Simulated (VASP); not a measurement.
Write the native input for VASP 6.6.1 that does the following.

* Task: single point
* Functional: PBE
* Potentials or basis: VASP PAW PBE potentials, release 64 (Zr_sv, S, Co)
* Cutoff: 520 eV
* k mesh: 2 × 2 × 1
* Occupations: fermi-dirac, width 0.05 eV
* Spin: collinear spin
* Starting moments: [0.0, 0.0, -0.07, 0.0, 0.0, 0.0, 0.0, 0.0, 0.0, 0.0, 0.0, 0.0, 1.18] μB
* Dipole correction: no
* Further INCAR settings: ALGO = Normal; EDIFF = 1e-07; NBANDS = 68

The structure of Zr4CoS8 lies in POSCAR:

```
Zr4CoS8
1.0
    7.3600000000      0.0000000000      0.0000000000
   -3.6800000000      6.3739470000      0.0000000000
    0.0000000000      0.0000000000     14.9000000000
Zr S Co
4 8 1
Direct
    0.0094266476      0.0109793822      0.1598558389
   -0.0056147383      0.5037457952      0.1628555705
    0.5079177274      0.0060077374      0.1757630872
    0.5075006099      0.5141001329      0.1754928859
    0.3241702044      0.1686181263      0.2671562416
    0.1782268285      0.3487661570      0.0706610067
    0.3547395155      0.6836738680      0.2760538926
    0.1783032984      0.8422514338      0.0706881879
    0.8492845685      0.1978675066      0.2705499329
    0.6654469397      0.3390547490      0.0730275168
    0.8493377620      0.6643850349      0.2704736913
    0.6600094949      0.8365977941      0.0708248322
    0.7479272019     -0.1196219548      0.3015636913
```

One way to write it, as run:

INCAR

```
SYSTEM = Zr4CoS8
ALGO     = Normal         ! electronic algorithm
EDIFF    = 1E-7           ! SCF threshold, eV
ENCUT    = 520            ! plane-wave cutoff, eV
GGA      = PE             ! functional
ISIF     = 2              ! what is computed and relaxed
ISMEAR   = -1             ! smearing method
ISPIN    = 2              ! spin polarisation
LASPH    = .TRUE.         ! aspherical terms in the spheres
LCHARG   = .FALSE.        ! write CHGCAR
LMAXMIX  = 4              ! l up to which the mixer works
LORBIT   = 11             ! projections on sites
LREAL    = .FALSE.        ! projectors in reciprocal space
LWAVE    = .FALSE.        ! write WAVECAR
MAGMOM   = 0 0 -0.07 0 0 0 0 0 0 0 0 0 1.18 ! initial moments
NBANDS   = 68             ! bands
NELM     = 150            ! most SCF steps
PREC     = Accurate       ! precision mode
SIGMA    = 0.05           ! smearing width, eV
```

KPOINTS

```
k-points
0
G
  2 2 1
  0 0 0
```

Potentials or basis: VASP PAW PBE potentials, release 64 (Zr_sv, S, Co).

Launch:

```console
$ cat potpaw_PBE.64/Zr_sv/POTCAR potpaw_PBE.64/S/POTCAR potpaw_PBE.64/Co/POTCAR > POTCAR
$ mpirun -np 1 vasp_std > vasp.out
```

Results of the run:

```
Largest force                                         : 1.486 eV/Å
Net moment                                            : 1.02 μB per cell
Site moments                                          : Zr -0.06, -0.07, -0.04; S +0.00, +0.03, -0.01; Co +1.16 μB
Valence electrons inside the program's atomic spheres : Zr 9.66, 9.68, 9.63; S 3.76, 3.73, 3.75; Co 8.26
```

Caveat: the k points lie up to 0.49 Å⁻¹ apart.

It took 13 min on 1 thread of AMD EPYC 9R45 96-Core Processor (Zen 5) (shared host), peak memory 1.1 GiB.
